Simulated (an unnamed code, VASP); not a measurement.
One calculation of VZn7Se8, two programs

Contents of INCAR:

```
PREC = Accurate
ENCUT = 520
EDIFF = 1E-7
ISMEAR = 0
SIGMA = 0.05
LREAL = Auto
LASPH = True
NELM = 150
ALGO = Normal
ISIF = 2
LWAVE = False
LCHARG = False
ISPIN = 2
MAGMOM = 0.78 0 0.01 0 0 0.01 0 0 0.01 0.01 0.01 0 0.01 0 0 0
LORBIT = 11
LMAXMIX = 4
LDAU = True
LDAUTYPE = 2
LDAUL = 2 -1 -1
LDAUU = 3 0 0
LDAUJ = 0 0 0
LDAUPRINT = 1
GGA = PS
NBANDS = 90
```

Contents of KPOINTS:

```
Automatic mesh
0
Gamma
  3 3 3
```

The input POSCAR:

```
VZn7Se8
1.0
    0.0000000000      5.6676000000      5.6676000000
    5.6676000000      0.0000000000      5.6676000000
    5.6676000000      5.6676000000      0.0000000000
V Zn Se
1 7 8
Direct
    0.0000000000      1.0000000000      0.0000000000
    0.9992715414      0.9992715414      0.5007284586
    0.9992715414      0.5007284586      0.9992715414
    0.9992715414      0.5007284586      0.5007284586
    0.5007284586      0.9992715414      0.9992715414
    0.5007284586      0.9992715414      0.5007284586
    0.5007284586      0.5007284586      0.9992715414
    0.5000000000      0.5000000000      0.5000000000
    0.1269952428      0.1269952428      0.1269952428
    0.1269952428      0.1269952428      0.6190142715
    0.1269952428      0.6190142715      0.1269952428
    0.1253580918      0.6248806361      0.6248806361
    0.6190142715      0.1269952428      0.1269952428
    0.6248806361      0.1253580918      0.6248806361
    0.6248806361      0.6248806361      0.1253580918
    0.6248806361      0.6248806361      0.6248806361
```

Input for the unnamed code:

```yaml
crystal:
  lattice:
    - [0.0, 5.6676, 5.6676]
    - [5.6676, 0.0, 5.6676]
    - [5.6676, 5.6676, 0.0]
  atoms:
    - { symbol: V, position: [0.0, 1.0, 0.0], spin: 1.0 }
    - { symbol: Zn, position: [0.9992715414, 0.9992715414, 0.5007284586] }
    - { symbol: Zn, position: [0.9992715414, 0.5007284586, 0.9992715414] }
    - { symbol: Zn, position: [0.9992715414, 0.5007284586, 0.5007284586] }
    - { symbol: Zn, position: [0.5007284586, 0.9992715414, 0.9992715414] }
    - { symbol: Zn, position: [0.5007284586, 0.9992715414, 0.5007284586] }
    - { symbol: Zn, position: [0.5007284586, 0.5007284586, 0.9992715414] }
    - { symbol: Zn, position: [0.5, 0.5, 0.5] }
    - { symbol: Se, position: [0.1269952428, 0.1269952428, 0.1269952428] }
    - { symbol: Se, position: [0.1269952428, 0.1269952428, 0.6190142715] }
    - { symbol: Se, position: [0.1269952428, 0.6190142715, 0.1269952428] }
    - { symbol: Se, position: [0.1253580918, 0.6248806361, 0.6248806361] }
    - { symbol: Se, position: [0.6190142715, 0.1269952428, 0.1269952428] }
    - { symbol: Se, position: [0.6248806361, 0.1253580918, 0.6248806361] }
    - { symbol: Se, position: [0.6248806361, 0.6248806361, 0.1253580918] }
    - { symbol: Se, position: [0.6248806361, 0.6248806361, 0.6248806361] }
basis:
  ecutwfc: 420
  ecutrho_ratio: 4
kpoints:
  mp_grid: { grid: [3, 3, 3] }
hamiltonian:
  xc: pbesol
  hubbard:
    sites:
      - { site: 0, l: d, u_eff: 3.0, starting_ns: [{ spin: up, occupation_matrix: s0up }, { spin: down, occupation_matrix: s0down }] }
    occupation_matrices:
      s0up:
        matrix:
          - [0.02, 0.0, 0.0, 0.0, 0.0]
          - [0.0, 0.02, 0.0, 0.0, 0.0]
          - [0.0, 0.0, 0.97, 0.0, 0.0]
          - [0.0, 0.0, 0.0, 0.02, 0.0]
          - [0.0, 0.0, 0.0, 0.0, 0.97]
      s0down:
        matrix:
          - [0.97, 0.0, 0.0, 0.0, 0.0]
          - [0.0, 0.02, 0.0, 0.0, 0.0]
          - [0.0, 0.0, 0.02, 0.0, 0.0]
          - [0.0, 0.0, 0.0, 0.02, 0.0]
          - [0.0, 0.0, 0.0, 0.0, 0.02]
    ns_hold: { iters: 5 }
scf:
  occupations: { method: gaussian, width: 0.05 }
  lower_state_search: "off"
  max_iter: 150
output:
  forces: true
  stress: true
  eigenvalues: true
  populations: true
  hubbard: { sites: [{ site: 0, l: d }] }
magnetization:
  spin_polarized: true
```

Alike in both runs: task single point; functional PBEsol; k mesh 3 × 3 × 3; occupations gaussian, width 0.05 eV; collinear spin; Hubbard terms V d U = 3.0 eV.

|  | VASP | unnamed code |
| --- | --- | --- |
| version | VASP 6.6.1 | unnamed code |
| potentials or method | VASP PAW PBE potentials, release 64 (V_sv, Zn, Se) | scalar-relativistic, plane waves, PAW |
| plane-wave cutoff (eV) | 520 | 420 |
| valence electrons in the cell | 145 | 225 |

The unnamed code gave:

- pressure (GPa): 0.3
- traceless stress, the component that is largest in VASP (GPa): -0.50
- rms of the force components (eV/Å): 0.123
- net moment per atom (μB): 0.06
- size of the moment on the site where the two differ most (μB): 0.71

Task: Estimate VASP's values.

Result: Pressure (GPa): 0.2; traceless stress, the component that is largest in VASP (GPa): 0.00; rms of the force components (eV/Å): 0.004; net moment per atom (μB): 0.18; size of the moment on the site where the two differ most (μB): 2.59.

The net moments are unlike, so the other rows may belong to different states. VASP's potentials were made for PBE, not for PBEsol. Site moments also hang on the region over which each program counts them. The programs project onto different local orbitals, so the same U acts differently, and such runs can settle in different states. Atom by atom the forces differ by 0.124 eV/Å (rms over components). VASP's potentials hold 145 valence electrons a cell and the unnamed code's 225, so a difference there can come from the potentials and not from the codes. The unnamed code's warnings: specified occupation not kept, symmetry narrowed by occupation matrices.

How long it took:

|  | unnamed code | VASP |
| --- | --- | --- |
| wall time | 48 s | not given |
| run on | 4 threads | 1 core |
| processor | Intel Xeon at 2.7 GHz | Intel Xeon 8259CL |
| launch command | `dft run input.yaml --threads 4 --pin off --max-ram 8192MiB --backend cpu --events-out ev --progress --plain --runs-dir out` | `mpirun -np 1 vasp_std > vasp.out` |

Each time is that of a single run on a host shared with other jobs, which can slow it. A run may also have computed things that aren't shown. The unnamed code was a development build.
